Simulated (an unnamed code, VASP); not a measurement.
One calculation of MgF2, two programs

```xyz
6
Lattice="-3.3949 3.3949 1.4229 3.3949 -3.3949 1.4229 3.3949 3.3949 -1.4229" Properties=species:S:1:pos:R:3 pbc="T T T"
Mg    0.0000    3.3949    0.7115
Mg    0.0000    0.0000    0.0000
F     3.3949    1.6974    0.3557
F     0.0000    1.6974    1.7787
F     1.6974    3.3949   -0.3557
F     1.6974    0.0000    1.0672
```

Alike in both runs: functional PBE; k mesh 3 × 3 × 3; occupations gaussian, width 0.15 eV; no spin polarisation.

The unnamed code relaxed the structure, and its values are those at the end. VASP's run is a single point on that final structure, the one shown.

```csv
,VASP,unnamed code
version,VASP 6.6.1,unnamed code
potentials or method,"VASP PAW PBE potentials, release 64 (Mg_sv, F), cutoff 840 eV","scalar-relativistic, plane waves, PAW"
valence electrons in the cell,48,48
```

|  | VASP | unnamed code | unnamed code less VASP |
| --- | --- | --- | --- |
| gap on the k mesh at the Fermi level (eV) | 5.34 | 5.36 | +0.020 |
| least direct gap on the mesh (eV) | 5.34 | 5.36 | +0.020 |
| pressure (GPa) | 0.5 | 0.5 | +0.06 |

The functional is the same, so the differences come from potentials, cutoffs and numerics.

The k mesh is coarse, so the values compare programs but aren't converged.

Cost of the runs:

|  | unnamed code | VASP |
| --- | --- | --- |
| wall time | 58 s | not given |
| run on | 1 thread | 1 core |
| processor | Intel Xeon at 2.5 GHz (Skylake/Cascade Lake) | Intel Xeon Platinum 8175M (Skylake/Cascade Lake) |
| launch command | `dft run input.yaml --threads 1 --pin off --max-ram 2560MiB --backend cpu --events-out ev --progress --plain --runs-dir out` | `mpirun -np 1 vasp_std > vasp.out` |

Each time is that of a single run on a shared host, so it is rough. The unnamed code's time covers its whole relaxation, of 17 steps. The unnamed code was a development build. These times show the scale of the cost.
